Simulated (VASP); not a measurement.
Wanted: the native input for a VASP 6.6.1 run.

```yaml
Task: single point
Functional: PBE
Dispersion: D3(BJ)
Potentials_or_basis: VASP PAW PBE potentials, release 64 (C, H)
Cutoff: 520 eV
k_mesh: 2 × 2 × 1
Occupations: fermi-dirac, width 0.05 eV
Spin: no spin polarisation
Dipole_correction: no
Further_INCAR_settings: LREAL = Auto; ALGO = Normal; EDIFF = 1e-07; NBANDS = 57
```

The structure of H4C19 lies in POSCAR:

```
H4C19
1.0
    7.3980000000      0.0000000000      0.0000000000
   -3.6990000000      6.4068560000      0.0000000000
    0.0000000000      0.0000000000     12.0000000000
C H
19 4
Direct
   -0.0024243159     -0.0012411704      0.0602621667
    0.2190647659      0.1094939546      0.0603482500
   -0.0028197913      0.3313487926      0.0596118333
    0.2194249117      0.4424664765      0.0601046667
   -0.0031606351      0.6650388272      0.0601055000
    0.2197937042      0.7765376653      0.0603080000
    0.3305437235     -0.0019795981      0.0603475833
    0.5528246967      0.1091730484      0.0600380000
    0.3301897428      0.3317544518      0.0603109167
    0.5531490042      0.4432077137      0.0602388333
    0.3309195523      0.6654025001      0.0603000833
    0.5524098724      0.7761682173      0.0603426667
    0.6635491887     -0.0015691004      0.0600526667
    0.8864699464      0.1099106957      0.0598532500
    0.6642884034      0.3320942440      0.0598310000
    0.8857317296      0.4428011181      0.0596052500
    0.6638684243      0.6646806171      0.0603308333
    0.8861302986      0.7758104755      0.0603194167
    0.8586961306      0.2997515474      0.3463345000
    0.9067106482      0.4597351650      0.3209506667
    0.7104838395      0.1917308583      0.3059458333
    0.9780822485      0.2619074004      0.3208376667
    0.8395461338      0.2856624216      0.4369530000
```

One way to write it, as run:

INCAR

```
SYSTEM = H4C19
ALGO = Normal ; EDIFF = 1E-7
ENCUT = 520 ; GGA = PE
ISIF = 2 ; ISMEAR = -1
IVDW = 12 ; LASPH = .True.
LCHARG = .False. ; LREAL = Auto
LWAVE = .False. ; NBANDS = 57
NELM = 80 ; PREC = Accurate
SIGMA = 0.05
```

KPOINTS

```
k-points
0
Gamma
  2 2 1
  0 0 0
```

Potentials or basis: VASP PAW PBE potentials, release 64 (C, H).

Command:

```console
$ cat potpaw_PBE.64/C/POTCAR potpaw_PBE.64/H/POTCAR > POTCAR
$ mpirun -np 1 vasp_std > vasp.out
```

Results of the run:

* Largest force: 0.027 eV/Å
* Band gap on the k mesh: 0.07 eV
* Dispersion energy per atom: -0.078 eV

Caveat: the k points lie up to 0.49 Å⁻¹ apart; there is no dipole correction, which matters where the two faces differ.

It took 8.5 min on 1 thread of Intel Xeon 8259CL (shared host), peak memory 0.59 GiB.
